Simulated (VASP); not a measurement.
# Cd2As: single point with PBE

Crystal: Cd2As.

```
CELL_PARAMETERS angstrom
-1.88847 1.88847 4.63266
1.88847 -1.88847 4.63266
1.88847 1.88847 -4.63266
ATOMIC_POSITIONS crystal
Cd 0.66500 0.66500 0.00000
Cd 0.33500 0.33500 0.00000
As 0.00000 0.00000 0.00000
```

```yaml
Program: VASP 6.6.1
Task: single point
Functional: PBE
Potentials_or_basis: VASP PAW PBE potentials, release 64 (Cd, As)
Cutoff: 500 eV
k_mesh: 6 × 6 × 6
Occupations: gaussian, width 0.1 eV
Spin: no spin polarisation
```

The pressure is 0.7 GPa, the largest force is 0.247 eV/Å and the band gap on the k mesh is zero (an odd number of electrons rules out a gap without spin polarisation).

Forces on the atoms (eV/Å):
```
Cd   0.000  0.000 -0.247
Cd   0.000  0.000  0.247
As   0.000  0.000  0.000
```

Stress tensor (GPa, compression positive):
```
 2.00  0.00  0.00
 0.00  2.00  0.00
 0.00  0.00 -1.88
```

Levels at points of the mesh, in eV from the Fermi level:
```csv
k point,band 10,band 11,band 12,band 13,band 14,band 15,band 16,band 17,band 18,band 19
"(0.00, 0.00, 0.00)",-8.49,-8.20,-3.93,-2.27,0.10,0.10,1.67,4.13,4.18,4.18
"(0.50, 0.00, 0.00)",-8.24,-8.18,-5.66,-3.30,-2.12,0.75,3.04,4.03,5.54,5.73
"(0.50, 0.50, 0.00)",-8.28,-7.92,-3.96,-2.42,-2.08,-1.81,-0.26,2.23,3.29,3.94
"(0.50, 0.50, 0.50)",-8.28,-8.24,-6.84,-0.78,-0.78,-0.07,2.80,5.44,7.07,7.07
```

Wall time 77 s on 1 thread of Intel Xeon 8481C, on a shared host, peak memory 0.24 GiB.
